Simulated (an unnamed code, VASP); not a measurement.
# YN: VASP beside the unnamed code

```
CELL_PARAMETERS angstrom
0.00000 2.58591 2.58591
2.58591 0.00000 2.58591
2.58591 2.58591 0.00000
ATOMIC_POSITIONS crystal
Y 0.00000 0.00000 0.00000
N 0.25000 0.25000 0.25000
```

Change from the starting cell: volume scaled by 0.9405.

Alike in both runs: task single point; functional PBE; k mesh 12 × 12 × 12; occupations fermi-dirac, width 0.08 eV; no spin polarisation.

|  | VASP | unnamed code |
| --- | --- | --- |
| version | VASP 6.6.1 | unnamed code |
| potentials or method | VASP PAW PBE potentials, release 64 (Y_sv, N), cutoff 600 eV | all-electron LAPW, scalar-relativistic |

|  | VASP | unnamed code | unnamed code less VASP |
| --- | --- | --- | --- |
| pressure (GPa) | 7.5 | 7.8 | +0.29 |

The unnamed code ran all-electron here, and VASP with PAW potentials.
